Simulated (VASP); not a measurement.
# AlNi3 (Fm-3m) in VASP: single point with PBE

Aim: the single point of AlNi3 with PBE.

All numbers are computed with VASP 6.6.1; they aren't measurements. Logs are shortened: lines on timing, memory, paths and dates and some standing lists are left out, and cuts for length are marked.

## 1. The cell of the first run

It takes space group Fm-3m (No. 225, cubic). The conventional cell has a = 5.672 Å, b = 5.672 Å, c = 5.672 Å, α = 90.00°, β = 90.00°, γ = 90.00°. Within 3.2 Å of Al (site symmetry m-3m) lie 14 Ni at 2.46 to 2.84 Å. Ni (site symmetry -43m) has 4 Al at 2.46 Å and 10 Ni at 2.46 to 2.84 Å within 3.2 Å. Within 3.2 Å of Ni (site symmetry m-3m) lie 8 Ni at 2.46 Å and 6 Al at 2.84 Å.

## 2. Single point, PBE

Contents of POSCAR:

```
AlNi3
1.0
    0.0000000000      2.8361529886      2.8361529886
    2.8361529886      0.0000000000      2.8361529886
    2.8361529886      2.8361529886      0.0000000000
Al Ni
1 3
Direct
    0.5000000000      0.5000000000      0.5000000000
    0.2500000000      0.2500000000      0.2500000000
    0.0000000000      0.0000000000      0.0000000000
    0.7500000000      0.7500000000      0.7500000000
```

Contents of INCAR.step1:

```
SYSTEM = AlNi3
  ALGO = Normal
  EDIFF = 1E-6
  ENCUT = 520
  GGA = PE
  ISIF = 2
  ISMEAR = 0
  LASPH = .True.
  LCHARG = .True.
  LMAXMIX = 4
  LREAL = .False.
  LWAVE = .False.
  NBANDS = 24
  NELM = 80
  PREC = Accurate
  SIGMA = 0.1
```

Contents of KPOINTS.step1:

```
k-points
0
Gamma
  14 14 14
  0 0 0
```

Contents of INCAR.step2:

```
SYSTEM = AlNi3
  ALGO = Normal
  EDIFF = 1E-6
  ENCUT = 520
  GGA = PE
  ICHARG = 11
  ISIF = 2
  ISMEAR = -5
  LASPH = .True.
  LCHARG = .False.
  LMAXMIX = 4
  LORBIT = 10
  LREAL = .False.
  LWAVE = .False.
  NBANDS = 24
  NEDOS = 2001
  NELM = 80
  PREC = Accurate
  SIGMA = 0.1
```

Contents of KPOINTS.step2:

```
k-points
0
Gamma
  21 21 21
  0 0 0
```

Potentials or basis: VASP PAW PBE potentials, release 64 (Al, Ni).

Command:

```sh
$ cat potpaw_PBE.64/Al/POTCAR potpaw_PBE.64/Ni/POTCAR > POTCAR
$ cp INCAR.step1 INCAR
$ cp KPOINTS.step1 KPOINTS
$ mpirun -np 1 vasp_std > vasp.out
$ cp INCAR.step2 INCAR
$ cp KPOINTS.step2 KPOINTS
$ mpirun -np 1 vasp_std > vasp.out
```

OUTCAR:

```text
SYSTEM = AlNi3
   EDIFF = 1E-6
   ENCUT = 520
   GGA = PE
   ICHARG = 11
   ISIF = 2
   ISMEAR = -5
   LASPH = .True.
   LORBIT = 10
   LREAL = .False.
   NELM = 80
   PREC = Accurate

 ion  position               nearest neighbor table
   1  0.500  0.500  0.500-   2 2.46   2 2.46   2 2.46   4 2.46   4 2.46   4 2.46   4 2.46   2 2.46
                             3 2.84   3 2.84   3 2.84   3 2.84   3 2.84   3 2.84
   2  0.250  0.250  0.250-   3 2.46   3 2.46   3 2.46   1 2.46   1 2.46   1 2.46   3 2.46   1 2.46
                             4 2.84   4 2.84   4 2.84   4 2.84   4 2.84   4 2.84
   3  0.000  0.000  0.000-   4 2.46   4 2.46   4 2.46   2 2.46   2 2.46   2 2.46   4 2.46   2 2.46
                             1 2.84   1 2.84   1 2.84   1 2.84   1 2.84   1 2.84
   4  0.750  0.750  0.750-   1 2.46   1 2.46   1 2.46   3 2.46   3 2.46   3 2.46   3 2.46   1 2.46
                             2 2.84   2 2.84   2 2.84   2 2.84   2 2.84   2 2.84

  LATTYP: Found a face centered cubic cell.
 ALAT       =     5.6723059772

  Lattice vectors:

 A1 = (   0.0000000000,   2.8361529886,   2.8361529886)
 A2 = (   2.8361529886,   0.0000000000,   2.8361529886)
 A3 = (   2.8361529886,   2.8361529886,   0.0000000000)

Analysis of symmetry for initial positions (statically):
=====================================================================
 Subroutine PRICEL returns:
 Original cell was already a primitive cell.

 Routine SETGRP: Setting up the symmetry group for a
 face centered cubic supercell.

 Subroutine GETGRP returns: Found 48 space group operations
 (whereof 48 operations were pure point group operations)
 out of a pool of 48 trial point group operations.

The static configuration has the point symmetry O_h .

Analysis of symmetry for dynamics (positions and initial velocities):
=====================================================================
 Subroutine PRICEL returns:
 Original cell was already a primitive cell.

 Routine SETGRP: Setting up the symmetry group for a
 face centered cubic supercell.

 Subroutine GETGRP returns: Found 48 space group operations
 (whereof 48 operations were pure point group operations)
 out of a pool of 48 trial point group operations.

The dynamic configuration has the point symmetry O_h .

 Subroutine INISYM returns: Found 48 space group operations
 (whereof 48 operations are pure point group operations),
 and found     1 'primitive' translations

----------------------------------------------------------------------------------------

                                     Primitive cell

  volume of cell :      45.6267

  direct lattice vectors                    reciprocal lattice vectors
     0.000000000  2.836152989  2.836152989    -0.176295144  0.176295144  0.176295144
     2.836152989  0.000000000  2.836152989     0.176295144 -0.176295144  0.176295144
     2.836152989  2.836152989  0.000000000     0.176295144  0.176295144 -0.176295144

  length of vectors
     4.010926021  4.010926021  4.010926021     0.305352147  0.305352147  0.305352147

  position of ions in fractional coordinates (direct lattice)
     0.500000000  0.500000000  0.500000000
     0.250000000  0.250000000  0.250000000
     0.000000000  0.000000000  0.000000000
     0.750000000  0.750000000  0.750000000

  ion indices of the primitive-cell ions
   primitive index   ion index
                 1           1
                 2           2
                 3           3
                 4           4

----------------------------------------------------------------------------------------

 KPOINTS: k-points

Automatic generation of k-mesh.
 Grid dimensions read from file:
 generate k-points for:   21   21   21

 Generating k-lattice:

  Cartesian coordinates                     Fractional coordinates (reciprocal lattice)
    -0.008395007  0.008395007  0.008395007     0.047619048  0.000000000  0.000000000
     0.008395007 -0.008395007  0.008395007     0.000000000  0.047619048  0.000000000
     0.008395007  0.008395007 -0.008395007     0.000000000  0.000000000  0.047619048

  Length of vectors
     0.014540578  0.014540578  0.014540578

  Shift w.r.t. Gamma in fractional coordinates (k-lattice)
     0.000000000  0.000000000  0.000000000

 TETIRR: Found   1276 inequivalent tetrahedra from    55566

 Subroutine IBZKPT returns following result:
 ===========================================

 Found    286 irreducible k-points:

 Following reciprocal coordinates:
            Coordinates               Weight
  0.000000  0.000000  0.000000      1.000000
  0.047619  0.000000  0.000000      8.000000
  0.095238  0.000000  0.000000      8.000000
  0.142857  0.000000  0.000000      8.000000
  0.190476  0.000000  0.000000      8.000000
  0.238095  0.000000  0.000000      8.000000
[... 16 lines left out ...]
 -0.428571  0.047619  0.000000     24.000000
 -0.380952  0.047619  0.000000     24.000000
 [... further k-points ...]
   k-points           NKPTS =    286   k-points in BZ     NKDIM =    286   number of bands    NBANDS=     24
   number of dos      NEDOS =   2001   number of ions     NIONS =      4
   total plane-waves  NPLWV =  27000
   dimension x,y,z NGX =    30 NGY =   30 NGZ =   30
   dimension x,y,z NGXF=    60 NGYF=   60 NGZF=   60
   ions per type =               1   3
   NGX,Y,Z   is equivalent  to a cutoff of  12.43, 12.43, 12.43 a.u.
   NGXF,Y,Z  is equivalent  to a cutoff of  24.87, 24.87, 24.87 a.u.
 SYSTEM =  AlNi3
   PREC   = accura    normal or accurate (medium, high low for compatibility)
   ISTART =      0    job   : 0-new  1-cont  2-samecut
   ICHARG =     11    charge: 1-file 2-atom 10-const
   ISPIN  =      1    spin polarized calculation?
   LNONCOLLINEAR =      F non collinear calculations
   LSORBIT =      F    spin-orbit coupling
   LASPH  =      T    aspherical Exc in radial PAW
   ENCUT  =  520.0 eV  38.22 Ry    6.18 a.u.   7.46  7.46  7.46*2*pi/ulx,y,z
   NELM   =     80;   NELMIN=  2; NELMDL=  0     # of ELM steps
   EDIFF  = 0.1E-05   stopping-criterion for ELM
   LREAL  =      F    real-space projection
   EDIFFG = 0.1E-04   stopping-criterion for IOM
   NSW    =      0    number of steps for IOM
   IBRION =     -1    ionic relax: 0-MD 1-quasi-New 2-CG
   NFREE  =      0    steps in history (QN), initial steepest desc. (CG)
   ISIF   =      2    stress and relaxation
   ISYM   =      2    0-nonsym 1-usesym 2-fastsym
   POTIM  = 0.5000    time-step for ionic-motion
   TEBEG  =    0.0;   TEEND  =   0.0 temperature during run
   PSTRESS=    0.0 pullay stress
   NELECT =      33.0000    total number of electrons
   NUPDOWN=      -1.0000    fix difference up-down
   EMIN   =  10.00;   EMAX   =-10.00  energy-range for DOS
   EFERMI =   0.00;   METHOD = LEGACY
   ISMEAR =    -5;   SIGMA  =   0.10  broadening in eV -4-tet -1-fermi 0-gaus
   EFERMI_NEDOS =   21; number of points for ismear=-14 and -15
   IALGO  =     38    algorithm
   IMIX   =      4    mixing-type and parameters
     AMIX     =   0.40;   BMIX     =  1.00
     AMIX_MAG =   1.60;   BMIX_MAG =  1.00
  volume/ion in A,a.u.               =      11.41        76.98
  Fermi-wavevector in a.u.,A,eV,Ry     =   1.469512  2.776975 29.381315  2.159466
  Thomas-Fermi vector in A             =   2.584881
   LORBIT       =     10    0 simple, 1 ext, 2 COOP (PROOUT), +10 PAW based schemes
   GGA     = PE    functional components
   LHFCALC =     F    Hartree Fock is set to
   AEXX    =    0.0000 exact exchange contribution
   IVDW    =     0    specifies the selected vdW correction
   LEPSILON=     F    determine dielectric tensor
   LRPA    =     F    only Hartree local field effects (RPA)
 non-spin polarized calculation
 Fermi weights with tetrahedron method with Bloechl corrections
  energy-cutoff  :      520.00
  volume of cell :       45.63
 maximum number of plane-waves:      1247
 NGX is ok and might be reduce to    30

 number of electron      32.9999984 magnetization

 Free energy of the ion-electron system (eV)
  ---------------------------------------------------
  ext. energy  EPLUGINS =         0.00000000
  ---------------------------------------------------
  free energy    TOTEN  =       -21.68990854 eV

  energy without entropy =      -21.68990854  energy(sigma->0) =      -21.68990854

 E-fermi :   9.4660     XC(G=0): -12.6181

 val. band max:        9.4719159535   @ k =  -0.4762   0.3810   0.0952
 cond. band min:       9.4459958841   @ k =  -0.4286   0.4286   0.0000
 fundamental gap:     -0.0259200694
 Fermi energy:         9.4660148349

 k-point     1 :       0.0000    0.0000    0.0000
  band No.  band energies     occupation
      1      -0.4798      2.00000
      2       6.0520      2.00000
      3       6.0520      2.00000
      4       6.1445      2.00000
      5       6.1446      2.00000
      6       6.1446      2.00000
[... 16 lines left out ...]
     23      16.2711      0.00000
     24      18.0003      0.00000

 k-point     2 :       0.0476    0.0000    0.0000
  band No.  band energies     occupation
      1      -0.4469      2.00000
      2       6.0258      2.00000
      3       6.0258      2.00000
      4       6.1261      2.00000
      5       6.1881      2.00000
      6       6.1881      2.00000
[... 16 lines left out ...]
     23      16.4867      0.00000
     24      17.9011      0.00000

 k-point     3 :       0.0952    0.0000    0.0000
  band No.  band energies     occupation
      1      -0.3484      2.00000
      2       5.9928      2.00000
      3       5.9928      2.00000
      4       6.0709      2.00000
      5       6.2722      2.00000
      6       6.2722      2.00000
[... 16 lines left out ...]
     23      16.8915      0.00000
     24      17.7015      0.00000
[... 514 lines left out ...]
 k-point    23 :      -0.4286    0.0476    0.0000
  band No.  band energies     occupation
      1       2.1798      2.00000
      2       3.6318      2.00000
      3       6.0874      2.00000
      4       6.0974      2.00000
      5       6.7989      2.00000
      6       6.9074      2.00000
[... 16 lines left out ...]
     23      17.4856      0.00000
     24      20.5915      0.00000

 k-point    24 :      -0.3810    0.0476    0.0000
  band No.  band energies     occupation
      1       1.7002      2.00000
      2       4.1638      2.00000
      3       6.0616      2.00000
      4       6.0834      2.00000
      5       6.7645      2.00000
      6       6.8716      2.00000
[... 16 lines left out ...]
     23      17.5057      0.00000
     24      19.8784      0.00000

 [... further k-points ...]
[... 5 lines left out ...]
  --------------------------------------------------------------------------------------
  -------------------------------------------------------------------------------------
  Total        0.1318803      0.1318803      0.1318803      0.0000000     -0.0000000     -0.0000000
  in kB        4.6309640      4.6309640      4.6309640      0.0000000     -0.0000000     -0.0000000
  external PRESSURE =       4.6309640 kB  Pullay stress =       0.0000000 kB

 VOLUME and BASIS-vectors are now :
 -----------------------------------------------------------------------------
  energy-cutoff  :      520.00
  volume of cell :       45.63
      direct lattice vectors                 reciprocal lattice vectors
     0.000000000  2.836152989  2.836152989    -0.176295144  0.176295144  0.176295144
     2.836152989  0.000000000  2.836152989     0.176295144 -0.176295144  0.176295144
     2.836152989  2.836152989  0.000000000     0.176295144  0.176295144 -0.176295144

 POSITION                                       TOTAL-FORCE (eV/Angst)
 -----------------------------------------------------------------------------------
      2.83615      2.83615      2.83615        -0.000000     -0.000000     -0.000000
      1.41808      1.41808      1.41808         0.000000      0.000000      0.000000
      0.00000      0.00000      0.00000        -0.000000     -0.000000     -0.000000
      4.25423      4.25423      4.25423        -0.000000     -0.000000     -0.000000
 -----------------------------------------------------------------------------------
    total drift:                                0.000000     -0.000000      0.000000

  FREE ENERGIE OF THE ION-ELECTRON SYSTEM (eV)
  ---------------------------------------------------
  free  energy   TOTEN  =       -21.6899085450 eV

  energy  without entropy=      -21.6899085450  energy(sigma->0) =      -21.68990854

 total charge

# of ion       s       p       d       tot
------------------------------------------
    1        0.402   0.401   0.000   0.803
    2        0.468   0.497   8.423   9.388
    3        0.473   0.475   8.397   9.346
    4        0.468   0.497   8.423   9.388
--------------------------------------------------
tot          1.812   1.871  25.243  28.926
```

It took 2 min on 1 thread of Intel Xeon 6975P-C (Granite Rapids), shared host; peak memory 0.37 GiB.

What came out:

| Property | Result |
| --- | --- |
| Valence electrons inside the program's atomic spheres | Al 0.80; Ni 9.39, 9.35 (each value once) |

Levels at points of the mesh, in eV from the Fermi level:
| k point | band 12 | band 13 | band 14 | band 15 | band 16 | band 17 | band 18 | band 19 | band 20 | band 21 |
| --- | --- | --- | --- | --- | --- | --- | --- | --- | --- | --- |
| (0.00, 0.00, 0.00) | -0.87 | -0.54 | -0.54 | -0.51 | -0.51 | 5.35 | 5.35 | 5.35 | 5.71 | 5.71 |

Spin polarisation is off, so any magnetic state and its effect on volume and gap are missing.
